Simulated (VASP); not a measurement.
MgB2, 3 atoms in the cell. Symmetry: P6/mmm, No. 191, hexagonal system. Conventional cell: a = 3.073 Å, b = 3.073 Å, c = 3.533 Å, α = 90.00°, β = 90.00°, γ = 120.00°. Within 3.3 Å of Mg (site symmetry 6/mmm) lie 12 B at 2.50 Å and 6 Mg at 3.07 Å. B (site symmetry -6m2) has 3 B at 1.77 Å within 2.4 Å. 

```yaml
Program: VASP 6.6.1
Task: single point
Functional: PBE
Potentials_or_basis: VASP PAW PBE potentials, release 64 (Mg, B)
Cutoff: 520 eV
k_mesh: 15 × 15 × 12
Occupations: gaussian, width 0.1 eV
Spin: no spin polarisation
Dipole_correction: no
Further_INCAR_settings: ALGO = Normal; EDIFF = 1e-07; NBANDS = 11
```

Potentials or basis: VASP PAW PBE potentials, release 64 (Mg, B).

Launch:

```sh
$ cat potpaw_PBE.64/Mg/POTCAR potpaw_PBE.64/B/POTCAR > POTCAR
$ mpirun -np 1 vasp_std > vasp.out
```

Hardware: 1 thread of Intel(R) Xeon(R) 6975P-C (Granite Rapids) (shared host).

**Question.** Estimate the wall time of this run.

**Answer.** It took 18 s on 1 thread of Intel(R) Xeon(R) 6975P-C (Granite Rapids), on a shared host, peak memory 0.19 GiB. Counts: scf iterations 13, k points 189.
